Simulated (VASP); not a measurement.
Wanted: the native input for a VASP 6.6.1 run.

| Item | Value |
| --- | --- |
| Task | G0W0 quasiparticle levels |
| Functional | LDA |
| Potentials or basis | VASP PAW LDA potentials, release 64 (Al_GW, N_GW) |
| Cutoff | 500 eV |
| k mesh | 6 × 6 × 4 |
| Occupations | gaussian, width 0.01 eV |
| Spin | no spin polarisation |
| Dipole correction | no |
| GW scheme | G0W0 |
| GW iterations | 1 |
| Cutoff of the response function | 60 |
| Frequency points | 48 |
| Empty bands | 30 |
| Further INCAR settings | ALGO = EVGW0; EDIFF = 1e-08; NBANDS = 38 |

The system is AlN.

```
Al N
1.0
     3.10669    0.00000    0.00000
    -1.55335    2.69048    0.00000
     0.00000    0.00000    4.97859
Al N
2 2
Cartesian
  0.0000 1.7937 -0.0164
  1.5533 0.8968 2.4729
  0.0000 1.7937 1.8834
  1.5533 0.8968 4.3727
```

These files were run (other wordings do the same):

POSCAR

```
AlN
1.0
    3.1066937602      0.0000000000      0.0000000000
   -1.5533468801      2.6904757181      0.0000000000
    0.0000000000      0.0000000000      4.9785915519
Al N
2 2
Direct
    0.3333333333      0.6666666667     -0.0032954727
    0.6666666667      0.3333333333      0.4967045273
    0.3333333333      0.6666666667      0.3782954727
    0.6666666667      0.3333333333      0.8782954727
```

INCAR.step1

```
SYSTEM = AlN
PREC = Accurate
ENCUT = 500
EDIFF = 1E-8
ISMEAR = 0
SIGMA = 0.01
LREAL = .FALSE.
LASPH = .TRUE.
NELM = 100
ALGO = Normal
LWAVE = .TRUE.
LCHARG = .FALSE.
```

INCAR.step2

```
SYSTEM = AlN
PREC = Accurate
ENCUT = 500
EDIFF = 1E-8
ISMEAR = 0
SIGMA = 0.01
LREAL = .FALSE.
LASPH = .TRUE.
NELM = 1
ALGO = Exact
LWAVE = .TRUE.
LCHARG = .FALSE.
NBANDS = 38
LOPTICS = .TRUE.
ISTART = 1
```

INCAR.step3

```
SYSTEM = AlN
PREC = Accurate
ENCUT = 500
EDIFF = 1E-8
ISMEAR = 0
SIGMA = 0.01
LREAL = .FALSE.
LASPH = .TRUE.
ALGO = EVGW0
LWAVE = .FALSE.
LCHARG = .FALSE.
NELMGW = 1
NBANDS = 38
ENCUTGW = 60
NOMEGA = 48
PRECFOCK = Fast
ISTART = 1
NBANDSGW = 16
```

KPOINTS

```
Automatic mesh
0
G
  6 6 4
  0 0 0
```

Potentials or basis: VASP PAW LDA potentials, release 64 (Al_GW, N_GW).

Command:

```sh
$ cat potpaw_LDA.64/Al_GW/POTCAR potpaw_LDA.64/N_GW/POTCAR > POTCAR
$ cp INCAR.step1 INCAR
$ mpirun -np 1 vasp_std > vasp.out
$ cp INCAR.step2 INCAR
$ mpirun -np 1 vasp_std > vasp.out
$ cp INCAR.step3 INCAR
$ mpirun -np 1 vasp_std > vasp.out
```

It gave:

The band gap on the k mesh, mean-field level is 4.26 eV, direct. The quasiparticle gap is 5.47 eV and the least direct quasiparticle gap is 5.47 eV.

Caveat: bands, screening cutoff and mesh are small and nothing is extrapolated, so the quasiparticle values aren't converged.

Run time: 2.5 min on 1 thread of Intel(R) Xeon(R) 6975P-C (Granite Rapids), on a shared host, peak memory 0.65 GiB.
